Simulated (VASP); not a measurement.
MgS: single point with r2SCAN

Crystal: MgS.

```
Mg S
1.0
     3.67348    0.00000    0.00000
     0.00000    3.67348    0.00000
     0.00000    0.00000    5.25009
Mg S
2 2
Cartesian
  0.0000 0.0000 0.0000
  1.8367 1.8367 2.6250
  1.8367 1.8367 0.0000
  0.0000 0.0000 2.6250
```

| Property | Result |
| --- | --- |
| Program | VASP 6.6.1 |
| Task | single point |
| Functional | r2SCAN |
| Potentials or basis | VASP PAW PBE potentials, release 64 (Mg, S) |
| Cutoff | 660 eV |
| k mesh | 6 × 6 × 4 |
| Occupations | gaussian, width 0.02 eV |
| Spin | no spin polarisation |

```json
{
  "Pressure": "-0.9 GPa",
  "Band gap on the k mesh": "3.37 eV"
}
```

Stress tensor (GPa, compression positive):
```
-0.52  0.00  0.00
 0.00 -0.52  0.00
 0.00  0.00 -1.61
```

Levels at points of the mesh, in eV from the valence-band top:
| k point | band 6 | band 7 | band 8 | band 9 | band 10 | band 11 |
| --- | --- | --- | --- | --- | --- | --- |
| (0.00, 0.00, 0.00) | -0.05 | -0.05 | 0.00 | 3.43 | 4.54 | 4.94 |
| (0.50, 0.00, 0.00) | -2.36 | -0.66 | -0.66 | 6.33 | 6.33 | 8.36 |
| (0.50, 0.50, 0.00) | -1.81 | -1.71 | -1.71 | 3.37 | 3.37 | 4.90 |
| (0.00, 0.00, 0.50) | -1.00 | -1.00 | -1.00 | 5.64 | 5.64 | 6.17 |
| (0.50, 0.00, 0.50) | -0.66 | -0.63 | -0.63 | 5.18 | 5.18 | 7.41 |
| (0.50, 0.50, 0.50) | -3.30 | -2.31 | -2.31 | 5.79 | 5.79 | 8.53 |

It took 2.7 min on 1 thread of Intel(R) Xeon(R) Processor (Emerald Rapids) (shared host), peak memory 0.24 GiB.

Caveat: the PAW data sets were made with another functional, which shifts forces and pressure a little. A k mesh can miss the band edges.
